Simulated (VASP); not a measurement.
# Li3Sn (Fm-3m) in VASP: relaxation of cell and atoms with LDA

Aim: the relaxation of cell and atoms of Li3Sn with LDA.

All numbers are computed with VASP 6.6.1; they aren't measurements. Logs are shortened: lines on timing, memory, paths and dates and some standing lists are left out, and cuts for length are marked.

### Step 1. The cell of the first run

The structure is cubic, space group Fm-3m (No. 225). The conventional cell has a = 6.544 Å, b = 6.544 Å, c = 6.544 Å, α = 90.00°, β = 90.00°, γ = 90.00°. Within 3.7 Å of Li (site symmetry -43m) lie 10 Li at 2.83 to 3.27 Å and 4 Sn at 2.83 Å. Within 3.7 Å of Li (site symmetry m-3m) lie 8 Li at 2.83 Å and 6 Sn at 3.27 Å. Sn (site symmetry m-3m) has 14 Li at 2.83 to 3.27 Å within 3.7 Å.

### Step 2. Relaxation of cell and atoms, LDA

Input file INCAR:

```
SYSTEM = Li3Sn
ALGO = Normal
EDIFF = 1E-7
EDIFFG = -0.02
ENCUT = 750
GGA_COMPAT = .FALSE.
IBRION = 2
ISIF = 3
ISMEAR = 1
LASPH = .TRUE.
LCHARG = .FALSE.
LREAL = .FALSE.
LWAVE = .FALSE.
NELM = 120
NELMIN = 4
NSW = 60
PREC = Accurate
SIGMA = 0.05
```

Input file KPOINTS:

```
k-points
0
G
  6 6 6
  0 0 0
```

Input file POSCAR:

```
Li3Sn
1.0
    0.0000000000      3.2718720800      3.2718720800
    3.2718720800      0.0000000000      3.2718720800
    3.2718720800      3.2718720800      0.0000000000
Li Sn
3 1
Direct
    0.2500000000      0.2500000000      0.2500000000
    0.7500000000      0.7500000000      0.7500000000
    0.5000000000      0.5000000000      0.5000000000
    0.0000000000      0.0000000000      0.0000000000
```

Potentials or basis: VASP PAW LDA potentials, release 64 (Li_sv, Sn_d).

The run is started by

```sh
$ cat potpaw_LDA.64/Li_sv/POTCAR potpaw_LDA.64/Sn_d/POTCAR > POTCAR
$ mpirun -np 1 vasp_std > vasp.out
```

OUTCAR:

```text
SYSTEM = Li3Sn
   EDIFF = 1E-7
   EDIFFG = -0.02
   ENCUT = 750
   IBRION = 2
   ISIF = 3
   ISMEAR = 1
   LASPH = .TRUE.
   LREAL = .FALSE.
   NELM = 120
   NELMIN = 4
   NSW = 60
   PREC = Accurate

 ion  position               nearest neighbor table
   1  0.250  0.250  0.250-   4 2.83   4 2.83   4 2.83   4 2.83
   2  0.750  0.750  0.750-   4 2.83   4 2.83   4 2.83   4 2.83
   3  0.500  0.500  0.500-
   4  0.000  0.000  0.000-   1 2.83   2 2.83   2 2.83   2 2.83   2 2.83   1 2.83   1 2.83   1 2.83

  LATTYP: Found a face centered cubic cell.
 ALAT       =     6.5437441600

  Lattice vectors:

 A1 = (   0.0000000000,   3.2718720800,   3.2718720800)
 A2 = (   3.2718720800,   0.0000000000,   3.2718720800)
 A3 = (   3.2718720800,   3.2718720800,   0.0000000000)

Analysis of symmetry for initial positions (statically):
=====================================================================
 Subroutine PRICEL returns:
 Original cell was already a primitive cell.

 Routine SETGRP: Setting up the symmetry group for a
 face centered cubic supercell.

 Subroutine GETGRP returns: Found 48 space group operations
 (whereof 48 operations were pure point group operations)
 out of a pool of 48 trial point group operations.

The static configuration has the point symmetry O_h .

Analysis of symmetry for dynamics (positions and initial velocities):
=====================================================================
 Subroutine PRICEL returns:
 Original cell was already a primitive cell.

 Routine SETGRP: Setting up the symmetry group for a
 face centered cubic supercell.

 Subroutine GETGRP returns: Found 48 space group operations
 (whereof 48 operations were pure point group operations)
 out of a pool of 48 trial point group operations.

The dynamic configuration has the point symmetry O_h .

 Subroutine INISYM returns: Found 48 space group operations
 (whereof 48 operations are pure point group operations),
 and found     1 'primitive' translations

----------------------------------------------------------------------------------------

                                     Primitive cell

  volume of cell :      70.0517

  direct lattice vectors                    reciprocal lattice vectors
     0.000000000  3.271872080  3.271872080    -0.152817710  0.152817710  0.152817710
     3.271872080  0.000000000  3.271872080     0.152817710 -0.152817710  0.152817710
     3.271872080  3.271872080  0.000000000     0.152817710  0.152817710 -0.152817710

  length of vectors
[... 72 lines left out ...]
   LNONCOLLINEAR =      F non collinear calculations
   LSORBIT =      F    spin-orbit coupling
   LASPH  =      T    aspherical Exc in radial PAW
   ENCUT  =  750.0 eV  55.12 Ry    7.42 a.u.  10.33 10.33 10.33*2*pi/ulx,y,z
   NELM   =    120;   NELMIN=  4; NELMDL= -5     # of ELM steps
   EDIFF  = 0.1E-06   stopping-criterion for ELM
   LREAL  =      F    real-space projection
   EDIFFG = -.2E-01   stopping-criterion for IOM
   NSW    =     60    number of steps for IOM
   IBRION =      2    ionic relax: 0-MD 1-quasi-New 2-CG
   NFREE  =      1    steps in history (QN), initial steepest desc. (CG)
   ISIF   =      3    stress and relaxation
   ISYM   =      2    0-nonsym 1-usesym 2-fastsym
   POTIM  = 0.5000    time-step for ionic-motion
   TEBEG  =    0.0;   TEEND  =   0.0 temperature during run
   PSTRESS=    0.0 pullay stress
   NELECT =      23.0000    total number of electrons
   NUPDOWN=      -1.0000    fix difference up-down
   EMIN   =  10.00;   EMAX   =-10.00  energy-range for DOS
   EFERMI =   0.00;   METHOD = LEGACY
   ISMEAR =     1;   SIGMA  =   0.05  broadening in eV -4-tet -1-fermi 0-gaus
   EFERMI_NEDOS =   21; number of points for ismear=-14 and -15
   IALGO  =     38    algorithm
   IMIX   =      4    mixing-type and parameters
     AMIX     =   0.40;   BMIX     =  1.00
     AMIX_MAG =   1.60;   BMIX_MAG =  1.00
  volume/ion in A,a.u.               =      17.51       118.18
  Fermi-wavevector in a.u.,A,eV,Ry     =   1.129391  2.134240 17.354569  1.275525
  Thomas-Fermi vector in A             =   2.266085
   LORBIT       =      0    0 simple, 1 ext, 2 COOP (PROOUT), +10 PAW based schemes
   GGA     = CA    functional components
   LHFCALC =     F    Hartree Fock is set to
   AEXX    =    0.0000 exact exchange contribution
   IVDW    =     0    specifies the selected vdW correction
   LEPSILON=     F    determine dielectric tensor
   LRPA    =     F    only Hartree local field effects (RPA)
 conjugate gradient relaxation of ions
 non-spin polarized calculation
 Methfessel and Paxton  Order N= 1 SIGMA  =   0.05
  energy-cutoff  :      750.00
  volume of cell :       70.05
 maximum number of plane-waves:      3290
 NGX is ok and might be reduce to    42

--------------------------------------- Ionic step        1  -------------------------------------------

 number of electron      22.9999996 magnetization

 Free energy of the ion-electron system (eV)
  ---------------------------------------------------
  ext. energy  EPLUGINS =         0.00000000
  ---------------------------------------------------
  free energy    TOTEN  =       -12.40317552 eV

  energy without entropy =      -12.40162299  energy(sigma->0) =      -12.40265801

------------------------ aborting loop because EDIFF is reached ----------------------------------------

  FORCE on cell =-STRESS in cart. coord.  units (eV):
  Direction    XX          YY          ZZ          XY          YZ          ZX
  --------------------------------------------------------------------------------------
  -------------------------------------------------------------------------------------
  Total       -0.9968883     -0.9968883     -0.9968883      0.0000000      0.0000000      0.0000000
  in kB      -22.8001721    -22.8001721    -22.8001721      0.0000000      0.0000000      0.0000000
  external PRESSURE =     -22.8001721 kB  Pullay stress =       0.0000000 kB
[... 63 lines left out ...]
--------------------------------------- Ionic step        3  -------------------------------------------

 number of electron      23.0000002 magnetization

 Free energy of the ion-electron system (eV)
  ---------------------------------------------------
  ext. energy  EPLUGINS =         0.00000000
  ---------------------------------------------------
  free energy    TOTEN  =       -12.44157953 eV

  energy without entropy =      -12.44003537  energy(sigma->0) =      -12.44106481

 E-fermi :   4.1444     XC(G=0):  -9.2955

 val. band max:        4.1419429508   @ k =   0.3333   0.1667   0.0000
 cond. band min:       4.2743818372   @ k =   0.1667   0.1667   0.0000
 fundamental gap:      0.1324388864
 Fermi energy:         4.1444298346

 k-point     1 :       0.0000    0.0000    0.0000
  band No.  band energies     occupation
      1     -41.0730      2.00000
      2     -40.5351      2.00000
      3     -40.5222      2.00000
      4     -16.3757      2.00000
      5     -16.3757      2.00000
      6     -16.3757      2.00000
      7     -16.3502      2.00000
      8     -16.3502      2.00000
      9      -3.8404      2.00000
     10       5.5004      0.00000
     11       5.5004      0.00000
     12       5.5004      0.00000
     13       7.6309      0.00000
     14       7.6309      0.00000
[... 300 lines left out ...]
  FREE ENERGIE OF THE ION-ELECTRON SYSTEM (eV)
  ---------------------------------------------------
  free  energy   TOTEN  =       -12.4415795336 eV

  energy  without entropy=      -12.4400353679  energy(sigma->0) =      -12.44106481

 reached required accuracy - stopping structural energy minimisation
```

OSZICAR:

```text
N       E                     dE             d eps       ncg     rms          rms(c)
DAV:   1     0.151025996728E+03    0.15103E+03   -0.14160E+04   480   0.229E+03
DAV:   2     0.651192605977E+01   -0.14451E+03   -0.14316E+03   508   0.473E+02
DAV:   3    -0.109448626176E+02   -0.17457E+02   -0.17390E+02   881   0.111E+02
[... 24 lines left out ...]
DAV:   4    -0.124417349745E+02    0.31452E-02   -0.72244E-03   658   0.787E-01    0.635E-02
DAV:   5    -0.124416215512E+02    0.11342E-03   -0.82067E-04   782   0.207E-01    0.242E-02
DAV:   6    -0.124415876047E+02    0.33947E-04   -0.60604E-05   599   0.854E-02    0.797E-03
DAV:   7    -0.124415795669E+02    0.80377E-05   -0.53240E-06   813   0.275E-02    0.223E-03
DAV:   8    -0.124415795336E+02    0.33312E-07   -0.34344E-07   487   0.526E-03
   3 F= -.12441580E+02 E0= -.12441065E+02  d E =-.384040E-01
```

CONTCAR:

```text
Li3Sn
   1.00000000000000
     0.0000000000000000    3.1913137246585030    3.1913137246585030
     3.1913137246585030    0.0000000000000000    3.1913137246585030
     3.1913137246585030    3.1913137246585030    0.0000000000000000
  Li              Sn
     3     1
Direct
     0.2500000000000000    0.2500000000000000    0.2500000000000000
     0.7500000000000000    0.7500000000000000    0.7500000000000000
     0.5000000000000000    0.5000000000000000    0.5000000000000000
     0.0000000000000000    0.0000000000000000    0.0000000000000000

  0.00000000E+00  0.00000000E+00  0.00000000E+00
  0.00000000E+00  0.00000000E+00  0.00000000E+00
  0.00000000E+00  0.00000000E+00  0.00000000E+00
  0.00000000E+00  0.00000000E+00  0.00000000E+00
```

It took 55 s on 1 thread of Intel Xeon 8481C, shared host; peak memory 0.22 GiB.

Results:

| Item | Value |
| --- | --- |
| Free energy | -12.4416 eV |
| Relaxed volume | 16.25 Å³/atom |
| Relaxed cell | a = 4.513 Å, b = 4.513 Å, c = 4.513 Å, α = 60.00°, β = 60.00°, γ = 60.00° |
| Space group after relaxing (to 0.1 Å) | Fm-3m (No. 225) |
| Energy gained by relaxing | 9.6 meV/atom |
| Ionic steps | 3 |
| Pressure after relaxing | 0.0 GPa |
| Band gap on the k mesh | zero (an odd number of electrons rules out a gap without spin polarisation) |

Step by step:
```csv
step,energy change (eV),largest force (eV/Å),pressure (GPa),volume (Å³)
1,0.0000,0.0000,-2.28,70.05
2,-0.0279,0.0000,-1.28,67.56
3,-0.0384,0.0000,-0.03,65.00
```

Final structure:
```yaml
crystal:
  lattice:
    - [0.00000, 3.19131, 3.19131]
    - [3.19131, 0.00000, 3.19131]
    - [3.19131, 3.19131, 0.00000]
  atoms:
    - { symbol: Li, position: [0.25000, 0.25000, 0.25000] }
    - { symbol: Li, position: [0.75000, 0.75000, 0.75000] }
    - { symbol: Li, position: [0.50000, 0.50000, 0.50000] }
    - { symbol: Sn, position: [0.00000, 0.00000, 0.00000] }
```

Caveat: spin-orbit coupling is left out, which moves the levels of the heavy elements.

The gap in the log of VASP goes by the Fermi energy; the results here count the filled bands.